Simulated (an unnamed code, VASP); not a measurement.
**SnO2 in VASP and in the unnamed code**

```
Sn O
1.0
     4.78800    0.00000    0.00000
     0.00000    4.86658    0.00000
     0.00000    0.00000    3.24090
Sn O
2 4
Direct
  0.50000 0.50000 0.50000
  0.00000 0.00000 0.00000
  0.29185 0.32104 0.00000
  0.79185 0.17896 0.50000
  0.20814 0.82104 0.50000
  0.70815 0.67896 0.00000
```

Alike in both runs: task relaxation of cell and atoms; functional LDA; k mesh 4 × 4 × 6; occupations gaussian, width 0.1 eV; no spin polarisation.

```csv
,VASP,unnamed code
version,VASP 6.6.1,unnamed code
potentials or method,"VASP PAW LDA potentials, release 64 (Sn_d, O), cutoff 600 eV","scalar-relativistic, plane waves, PAW"
valence electrons in the cell,52,52
```

The unnamed code gave:

| Quantity | Value |
| --- | --- |
| gap on the k mesh at the Fermi level, each at its own relaxed structure (eV) | 1.18 |
| relaxed volume (Å³/atom) | 11.86 |
| relaxed cell length with the largest relative difference (Å) | 3.187 |

Task: Which values does VASP return?

Result: gap on the k mesh at the Fermi level, each at its own relaxed structure (eV): 1.19; relaxed volume (Å³/atom): 11.88; relaxed cell length with the largest relative difference (Å): 3.199.

LDA's correlation is that of Perdew and Zunger in VASP and of Perdew and Wang (1992) in the unnamed code.

Cost of the runs:

- unnamed code: 2.4 s of wall time on 4 threads of an AMD EPYC 9R45 (Zen 5), started by `dft run input.yaml --threads 4 --pin off --max-ram 12288MiB --backend cpu --events-out ev --progress --plain --runs-dir out`.

Each run was timed once on a host shared with other jobs, which can slow it. The unnamed code's time covers its whole relaxation, of 5 steps. The unnamed code was a development build.
